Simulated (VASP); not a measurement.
# H10SO4 in VASP: notebook, part 2 of 2

VASP 6.6.1. Earlier steps stand in the parts before.

## Step 4: Single point, PBE

Input file INCAR:

```
PREC = Accurate
ENCUT = 520
EDIFF = 1E-7
ISMEAR = -1
SIGMA = 0.05
LREAL = Auto
LASPH = True
NELM = 100
ALGO = Normal
ISIF = 2
LWAVE = False
LCHARG = False
GGA = PE
NBANDS = 33
```

Input file KPOINTS:

```
Automatic mesh
0
Gamma
  1 1 1
```

Input file POSCAR:

```
H10SO4
1.0
    5.4513620000      0.0000000000      0.0000000000
    0.0000000000      5.4513620000      0.0000000000
    0.0000000000      0.0000000000      5.4513620000
O H S
4 10 1
Direct
    0.7281666490      0.4673510950      0.8098343130
    0.2115067757      0.0436771581     -0.1070191266
    0.8376255328      0.7939300307      0.1522922161
    0.5113584458      0.9124875582      0.5228051265
    0.8856502283      0.4880615156      0.7205171845
    0.7280015526      0.2944952106      0.8407807076
    0.2552206219      0.1962995670     -0.0327257665
    0.2789944972      0.0360093496     -0.2636588801
    0.7831070474      0.6967616533      0.0048244824
    0.9764899121      0.8866041184      0.0815392557
    0.6283750740      0.8842927694      0.3922322532
    0.5928243254      0.8397350974      0.6710249659
    0.3310915694      0.6237890641      0.4632420302
    0.0210406133      0.5421580882      0.2908630907
    0.1845960698      0.4314334656      0.4528776478
```

Potentials or basis: VASP PAW PBE potentials, release 64 (O, H, S).

On the command line:

```bash
cat potpaw_PBE.64/O/POTCAR potpaw_PBE.64/H/POTCAR potpaw_PBE.64/S/POTCAR > POTCAR
mpirun -np 1 vasp_gam > vasp.out
```

OUTCAR:

```text
PREC = Accurate
   ENCUT = 520
   EDIFF = 1E-7
   ISMEAR = -1
   LREAL = Auto
   LASPH = True
   NELM = 100
   ISIF = 2
   GGA = PE

 ion  position               nearest neighbor table
   1  0.728  0.467  0.810-   6 0.96   5 0.99
   2  0.212  0.044  0.893-   8 0.93   7 0.96
   3  0.838  0.794  0.152-  10 0.99   9 1.01
   4  0.511  0.912  0.523-  11 0.97  12 1.00
   5  0.886  0.488  0.721-   1 0.99
   6  0.728  0.294  0.841-   1 0.96
   7  0.255  0.196  0.967-   2 0.96
   8  0.279  0.036  0.736-   2 0.93
   9  0.783  0.697  0.005-   3 1.01
  10  0.976  0.887  0.082-   3 0.99
  11  0.628  0.884  0.392-   4 0.97
  12  0.593  0.840  0.671-   4 1.00
  13  0.331  0.624  0.463-  15 1.32
  14  0.021  0.542  0.291-  15 1.39
  15  0.185  0.431  0.453-  13 1.32  14 1.39

  LATTYP: Found a simple cubic cell.
 ALAT       =     5.4513620000

  Lattice vectors:
[... 220 lines left out ...]
     31       8.9911      0.00000
     32       9.3531      0.00000
 [bands above 32 left out]

------------------------ aborting loop because EDIFF is reached ----------------------------------------

  FORCE on cell =-STRESS in cart. coord.  units (eV):
  Direction    XX          YY          ZZ          XY          YZ          ZX
  --------------------------------------------------------------------------------------
  -------------------------------------------------------------------------------------
  Total        2.4328482      4.1949868      3.0993432      1.2695065      0.2847301     -1.8772529
  in kB       24.0608256     41.4883455     30.6524499     12.5553971      2.8159755    -18.5659976
  external PRESSURE =      32.0672070 kB  Pullay stress =       0.0000000 kB

 VOLUME and BASIS-vectors are now :
 -----------------------------------------------------------------------------
  energy-cutoff  :      520.00
  volume of cell :      162.00
      direct lattice vectors                 reciprocal lattice vectors
     5.451362000  0.000000000  0.000000000     0.183440395  0.000000000  0.000000000
     0.000000000  5.451362000  0.000000000     0.000000000  0.183440395  0.000000000
     0.000000000  0.000000000  5.451362000     0.000000000  0.000000000  0.183440395

 POSITION                                       TOTAL-FORCE (eV/Angst)
 -----------------------------------------------------------------------------------
      3.96950      2.54770      4.41470         0.180632      0.867120     -0.486866
      1.15300      0.23810      4.86796        -1.482666     -0.598029      2.575676
      4.56620      4.32800      0.83020         0.018790      0.162157     -0.896363
      2.78760      4.97430      2.85000         0.260963     -0.311423      1.913805
      4.82800      2.66060      3.92780         0.153014     -0.127477     -0.391261
      3.96860      1.60540      4.58340        -0.191546     -0.828173      0.315590
      1.39130      1.07010      5.27296         0.246281      0.673851      0.275317
      1.52090      0.19630      4.01406         1.019532      0.038019     -2.458769
      4.26900      3.79830      0.02630        -0.158368     -0.239875      0.909840
      5.32320      4.83320      0.44450         0.090680      0.173443      0.164383
      3.42550      4.82060      2.13820         0.627076     -0.022837     -0.958501
      3.23170      4.57770      3.65800        -0.616172      0.287805     -1.042747
      1.80490      3.40050      2.52530         0.477808      0.873202     -0.005759
      0.11470      2.95550      1.58560         0.433028      0.016798      0.561521
      1.00630      2.35190      2.46880        -1.059050     -0.964580     -0.475866
 -----------------------------------------------------------------------------------
    total drift:                               -0.002255      0.000596      0.001472

  FREE ENERGIE OF THE ION-ELECTRON SYSTEM (eV)
  ---------------------------------------------------
  free  energy   TOTEN  =       -69.0426039874 eV

  energy  without entropy=      -69.0426039873  energy(sigma->0) =      -69.04260399
```

Wall time 10 s (1 thread of AMD EPYC 9R45 (Zen 5), shared host); peak memory 0.2 GiB.

Results:

| Quantity | Value |
| --- | --- |
| Free energy | -69.0426 eV |
| Pressure | 3.2 GPa |
| Largest force | 3.032 eV/Å |
| Band gap on the k mesh | 3.89 eV |

Forces in eV/Å, atoms in the order of the input:
```
O    0.181  0.867 -0.487
O   -1.483 -0.598  2.576
O    0.019  0.162 -0.896
O    0.261 -0.311  1.914
H    0.153 -0.127 -0.391
H   -0.192 -0.828  0.316
H    0.246  0.674  0.275
H    1.020  0.038 -2.459
H   -0.158 -0.240  0.910
H    0.091  0.173  0.164
H    0.627 -0.023 -0.959
H   -0.616  0.288 -1.043
H    0.478  0.873 -0.006
H    0.433  0.017  0.562
S   -1.059 -0.965 -0.476
```

Levels at points of the mesh, in eV from the valence-band top:
| k point | band 17 | band 18 | band 19 | band 20 | band 21 | band 22 | band 23 | band 24 |
| --- | --- | --- | --- | --- | --- | --- | --- | --- |
| (0.00, 0.00, 0.00) | -1.57 | -1.25 | -0.95 | 0.00 | 3.89 | 6.22 | 7.10 | 7.47 |

Caveat: the k points lie up to 1.15 Å⁻¹ apart.

## Step 5: Single point, PBE

Input file INCAR:

```
  PREC = Accurate
  ENCUT = 520
  EDIFF = 1E-6
  ISMEAR = -1
  SIGMA = 0.05
  LREAL = Auto
  LASPH = True
  NELM = 60
  ALGO = Normal
  ISIF = 2
  LWAVE = False
  LCHARG = False
  GGA = PE
  NBANDS = 33
```

Input file KPOINTS:

```
regular mesh
0
Gamma
  1 1 1
```

Input file POSCAR:

```
H10SO4
1.0
    5.4513620000      0.0000000000      0.0000000000
    0.0000000000      5.4513620000      0.0000000000
    0.0000000000      0.0000000000      5.4513620000
O H S
4 10 1
Direct
    0.7251949146      0.4697725082      0.7981308157
    0.2377204082      0.0675427535     -0.0481897918
    0.8615094723      0.8142919146      0.1531176979
    0.5072310369      0.9432321684      0.5055066972
    0.8584827058      0.4943351772      0.6744002691
    0.6089303921      0.3512333248      0.7180223951
    0.1769466053      0.2336847195     -0.0612507480
    0.2740782946      0.0157758740     -0.2051780821
    0.7976722148      0.6923590838      0.0423747313
    1.0012176773      0.9026918410      0.0813374713
    0.5993364594      0.9459470863      0.3460236176
    0.6202670085      0.8273528707      0.5826250394
    0.3454732964      0.5526508788      0.4454299678
    0.0314600278      0.5724440975      0.3385759375
    0.1683982829      0.3896640876      0.4440725089
```

On the command line:

```bash
cat potpaw_PBE.64/O/POTCAR potpaw_PBE.64/H/POTCAR potpaw_PBE.64/S/POTCAR > POTCAR
mpirun -np 1 vasp_gam > vasp.out
```

It took 10 s on 1 thread of AMD EPYC 9R45 (Zen 5), shared host; peak memory 0.2 GiB.

Results (log left out):

| Quantity | Value |
| --- | --- |
| Free energy | -69.0104 eV |
| Pressure | 2.5 GPa |
| Largest force | 3.216 eV/Å |
| Band gap on the k mesh | 4.21 eV |

Forces in eV/Å, atoms in the order of the input:
```
O   -0.533 -0.324 -1.119
O   -0.612  0.525  2.951
O   -0.332  0.244  1.361
O    0.944 -0.321 -0.706
H   -0.121 -0.423  0.471
H    0.816  0.618  0.675
H   -0.109  0.231 -0.064
H    0.762 -0.803 -3.019
H   -0.209 -0.453 -0.836
H    0.338  0.189 -0.457
H   -0.639  0.361  0.158
H   -0.266 -0.075  0.766
H    0.915  0.641  0.160
H   -0.245 -0.049 -0.135
S   -0.708 -0.362 -0.206
```

Stress tensor (GPa, compression positive):
```
 1.65 -0.11 -0.46
-0.11  1.53  0.24
-0.46  0.24  4.40
```

Levels at points of the mesh, in eV from the valence-band top:
| k point | band 17 | band 18 | band 19 | band 20 | band 21 | band 22 | band 23 | band 24 |
| --- | --- | --- | --- | --- | --- | --- | --- | --- |
| (0.00, 0.00, 0.00) | -1.32 | -0.98 | -0.91 | 0.00 | 4.21 | 6.10 | 6.84 | 7.41 |

Caveat: the k points lie up to 1.15 Å⁻¹ apart.
